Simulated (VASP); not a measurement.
Set up this calculation in VASP 6.6.1, as the native input.

* Task: single point
* Functional: PBE
* Potentials or basis: VASP PAW PBE potentials, release 64 (Sn_d, Te)
* Cutoff: 500 eV
* k mesh: 3 × 3 × 3
* Occupations: methfessel-paxton, width 0.02 eV
* Spin: no spin polarisation
* Dipole correction: no
* Further INCAR settings: ALGO = Normal; EDIFF = 1e-06; NBANDS = 24

The structure of SnTe3 lies in POSCAR:

```
SnTe3
1.0
    5.1547456768      0.0000000000      0.0000000000
    0.0000000000      5.1547456768      0.0000000000
    0.0000000000      0.0000000000      5.1547456768
Sn Te
1 3
Direct
    0.0000000000      0.0000000000      0.0000000000
    0.5000000000      0.0000000000      0.0000000000
    0.0000000000      0.0000000000      0.5000000000
    0.0000000000      0.5000000000      0.0000000000
```

One way to write it, as run:

INCAR

```
ALGO = Normal
EDIFF = 1E-6
ENCUT = 500
GGA = PE
GGA_COMPAT = False
ISIF = 2
ISMEAR = 1
LASPH = True
LCHARG = True
LELF = True
LREAL = False
LVHAR = True
LWAVE = False
NBANDS = 24
NELM = 120
PREC = Accurate
SIGMA = 0.02
```

KPOINTS

```
k-points
0
Gamma
  3 3 3
```

Potentials or basis: VASP PAW PBE potentials, release 64 (Sn_d, Te).

Command:

```sh
$ cat potpaw_PBE.64/Sn_d/POTCAR potpaw_PBE.64/Te/POTCAR > POTCAR
$ mpirun -np 1 vasp_std > vasp.out
```

Results of the run:

```yaml
Pressure: 20.0 GPa
Band_gap_on_the_k_mesh: zero (bands 16 and 17 overlap by 1.07 eV)
```

Caveat: the k points lie up to 0.41 Å⁻¹ apart, too coarse for converged energies and pressures of a metal; spin-orbit coupling is left out, which moves the levels of the heavy elements.

It took 34 s on 1 thread of Intel Xeon 8259CL, on a shared host, peak memory 0.24 GiB.
